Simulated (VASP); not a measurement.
# Co (P6_3/mmc) in VASP: a series of runs, part 2 of 2

VASP 6.6.1. The steps go on from the part before.

## Step 4: Single point, PBE

This run uses another cell than the first one, of 10.37 Å³/atom, 0.956 times its volume.

INCAR

```
SYSTEM = Co
PREC     = Accurate       ! precision mode
ENCUT    = 600            ! plane-wave cutoff, eV
EDIFF    = 1E-6           ! SCF threshold, eV
ISMEAR   = -1             ! smearing method
SIGMA    = 0.03           ! smearing width, eV
LREAL    = .FALSE.        ! projectors in reciprocal space
LASPH    = .TRUE.         ! aspherical terms in the spheres
NELM     = 120            ! most SCF steps
ALGO     = Normal         ! electronic algorithm
ISIF     = 2              ! what is computed and relaxed
LWAVE    = .FALSE.        ! write WAVECAR
LCHARG   = .FALSE.        ! write CHGCAR
GGA      = PE             ! functional
NBANDS   = 16             ! bands
GGA_COMPAT= .FALSE.
```

KPOINTS

```
Automatic mesh
0
G
  15 15 8
  0 0 0
```

POSCAR

```
Co
1.0
    2.4583936733      0.0000000000      0.0000000000
   -1.2291968366      2.1290313736      0.0000000000
    0.0000000000      0.0000000000      3.9606917934
Co
2
Direct
    0.3333333333      0.6666666667      0.2500000000
    0.6666666667      0.3333333333      0.7500000000
```

Potentials or basis: VASP PAW PBE potentials, release 64 (Co).

On the command line:

```sh
cat potpaw_PBE.64/Co/POTCAR > POTCAR
mpirun -np 1 vasp_std > vasp.out
```

OUTCAR:

```text
SYSTEM = Co
   PREC = Accurate
   ENCUT = 600
   EDIFF = 1E-6
   ISMEAR = -1
   LREAL = .FALSE.
   LASPH = .TRUE.
   NELM = 120
   ISIF = 2
   GGA = PE

 ion  position               nearest neighbor table
   1  0.333  0.667  0.250-   2 2.44   2 2.44   2 2.44   2 2.44   2 2.44   2 2.44
   2  0.667  0.333  0.750-   1 2.44   1 2.44   1 2.44   1 2.44   1 2.44   1 2.44

  LATTYP: Found a hexagonal cell.
 ALAT       =     2.4583936733
 C/A-ratio  =     1.6110893208

  Lattice vectors:
[... 194 lines left out ...]
      5       8.9749      2.00000
      6       9.3393      2.00000
[... 433 lines left out ...]
      3       7.0076      2.00000
      4       7.9489      2.00000
      5       8.5976      2.00000
      6       8.8335      2.00000
[... 8 lines left out ...]
     15      22.8586      0.00000
     16      24.8172      0.00000

 [... further k-points ...]
[... 5 lines left out ...]
  --------------------------------------------------------------------------------------
  -------------------------------------------------------------------------------------
  Total       -0.2053064     -0.2053064     -0.2019065     -0.0000000     -0.0000000      0.0000000
  in kB      -15.8675002    -15.8675002    -15.6047353     -0.0000000     -0.0000000      0.0000000
  external PRESSURE =     -15.7799119 kB  Pullay stress =       0.0000000 kB

 VOLUME and BASIS-vectors are now :
 -----------------------------------------------------------------------------
  energy-cutoff  :      600.00
  volume of cell :       20.73
      direct lattice vectors                 reciprocal lattice vectors
     2.458393673  0.000000000  0.000000000     0.406769677  0.234848582  0.000000000
    -1.229196837  2.129031374  0.000000000     0.000000000  0.469697165  0.000000000
     0.000000000  0.000000000  3.960691793     0.000000000  0.000000000  0.252481145

 POSITION                                       TOTAL-FORCE (eV/Angst)
 -----------------------------------------------------------------------------------
     -0.00000      1.41935      0.99017        -0.000000      0.000000      0.000000
      1.22920      0.70968      2.97052         0.000000     -0.000000      0.000000
 -----------------------------------------------------------------------------------
    total drift:                               -0.000000     -0.000000     -0.000000

  FREE ENERGIE OF THE ION-ELECTRON SYSTEM (eV)
  ---------------------------------------------------
  free  energy   TOTEN  =       -13.6471427852 eV

  energy  without entropy=      -13.6300912449  energy(sigma->0) =      -13.63861702
```

stdout:

```text
POSCAR found type information on POSCAR Co
 POSCAR found :  1 types and       2 ions
 scaLAPACK will be used
 LDA part: xc-table for (Slater+PW92), standard interpolation
 POSCAR, INCAR and KPOINTS ok, starting setup
 FFT: planning ... GRIDC
 FFT: planning ... GRID_SOFT
 FFT: planning ... GRID
 WAVECAR not read
 entering main loop
```

Run time: 32 s. Hardware: 1 thread of AMD EPYC 9R45 (Zen 5), shared host; peak memory 0.13 GiB.

Results:

- Free energy: -13.6471 eV
- Pressure: -1.6 GPa
- Band gap on the k mesh: zero (band 9 reaches 11.21 eV, above the bottom of band 10 at 9.67 eV)

Caveat: the run has no spin polarisation.

## Step 5: Single point, PBE

This run uses another cell than the first one, of 10.37 Å³/atom, 0.956 times its volume.

INCAR

```
  PREC = Accurate
  ENCUT = 600
  EDIFF = 1E-6
  ISMEAR = -1
  SIGMA = 0.2
  LREAL = F
  LASPH = T
  NELM = 120
  ALGO = Normal
  ISIF = 2
  LWAVE = F
  LCHARG = F
  GGA = PE
  NBANDS = 16
  GGA_COMPAT = F
```

KPOINTS

```
regular mesh
0
Gamma
  15 15 8
```

POSCAR is that of step 4.

On the command line:

```sh
cat potpaw_PBE.64/Co/POTCAR > POTCAR
mpirun -np 1 vasp_std > vasp.out
```

Wall time 34 s (1 thread of AMD EPYC 9R45 (Zen 5), shared host); peak memory 0.14 GiB.

It converged, with:

```yaml
Free_energy: -13.9740 eV
Pressure: 1.5 GPa
Band_gap_on_the_k_mesh: zero (band 9 reaches 11.25 eV, above the bottom of band 10 at 9.69 eV)
```

Stress tensor (GPa, compression positive):
```
1.56 0.00 0.00
0.00 1.56 0.00
0.00 0.00 1.24
```

Levels at points of the mesh, in eV from the Fermi level:
```tsv
k point	band 7	band 8	band 9	band 10	band 11	band 12
(0.00, 0.00, 0.00)	-1.48	-1.11	-1.11	-0.02	0.14	0.14
(0.00, 0.00, 0.50)	-1.93	-1.93	-0.20	-0.20	-0.20	-0.20
```

Caveat: the run has no spin polarisation. Spin polarisation is off, so any magnetic state and its effect on volume and gap are missing.

## Step 6: Summary

```csv
spin,cell,k mesh,cutoff (eV),smearing,gap on the mesh (eV),pressure (GPa)
"collinear, ferromagnetic start","a = 2.494, b = 2.494, c = 4.028 Å, angles 90.0, 90.0, 120.0°, 2 atoms",14 × 14 × 8,520,fermi-dirac 0.2 eV,none,0.1
off,"a = 2.458, b = 2.458, c = 3.961 Å, angles 90.0, 90.0, 120.0°, 2 atoms",15 × 15 × 8,600,fermi-dirac 0.01 eV,none,-1.9
off,"a = 2.458, b = 2.458, c = 3.961 Å, angles 90.0, 90.0, 120.0°, 2 atoms",15 × 15 × 8,600,fermi-dirac 0.03 eV,none,-1.6
off,"a = 2.458, b = 2.458, c = 3.961 Å, angles 90.0, 90.0, 120.0°, 2 atoms",15 × 15 × 8,600,fermi-dirac 0.2 eV,none,1.5
```

Alike in all rows: task single point; level PBE; potentials or basis VASP PAW PBE potentials, release 64 (Co).

Total energies depend on the potentials used, so only differences within one code and one set of settings carry meaning.
